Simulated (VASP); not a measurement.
Input of a VASP 6.6.1 run:

The input INCAR:

```
PREC = Accurate
ENCUT = 1340
EDIFF = 1E-6
ISMEAR = 0
SIGMA = 0.01
LREAL = False
LASPH = True
NELM = 120
ALGO = Normal
ISIF = 2
LWAVE = False
LCHARG = True
GGA = RE
LELF = True
LVHAR = True
NBANDS = 28
GGA_COMPAT = False
```

The input KPOINTS:

```
Automatic mesh
0
Gamma
  4 4 4
  0.5 0.5 0.5
```

The input POSCAR:

```
BaTiO3
1.0
    2.8273665000      1.6323808099      2.3183933333
   -2.8273665000      1.6323808099      2.3183933333
    0.0000000000     -3.2647616197      2.3183933333
Ba Ti O
1 1 3
Direct
    0.0000000000      0.0000000000      0.0000000000
    0.4845003333      0.4845003333      0.4845003333
    0.5086005000      0.5086005000      0.0175000000
    0.0175000000      0.5086005000      0.5086005000
    0.5086005000      0.0175000000      0.5086005000
```

Potentials or basis: VASP PAW PBE potentials, release 64 (Ba_sv, Ti_sv, O_h).

Command:

```console
$ cat potpaw_PBE.64/Ba_sv/POTCAR potpaw_PBE.64/Ti_sv/POTCAR potpaw_PBE.64/O_h/POTCAR > POTCAR
$ mpirun -np 1 vasp_std > vasp.out
```

Predict the pressure.

9.7 GPa.

What does it give for the band gap on the k mesh?

2.80 eV (least direct gap 3.09 eV).

What does it give for the largest force?

0.231 eV/Å.

Stress tensor (GPa, compression positive):
```
9.80 0.00 0.00
0.00 9.80 0.00
0.00 0.00 9.60
```

Caveat: the cell stands under pressure; the PAW data sets were made with another functional, which shifts forces and pressure a little; spin-orbit coupling is left out, which moves the levels of the heavy elements; a shifted mesh leaves out Γ, where band edges can lie. Expect the measured gap to be larger: semilocal functionals such as revPBE lack the derivative discontinuity.

Cost: the revPBE single point behind this (5 atoms in its input) took 74 s of wall time on one MPI rank of AMD EPYC 7R13 (Zen 3). The host was shared with other jobs, which can slow a run.
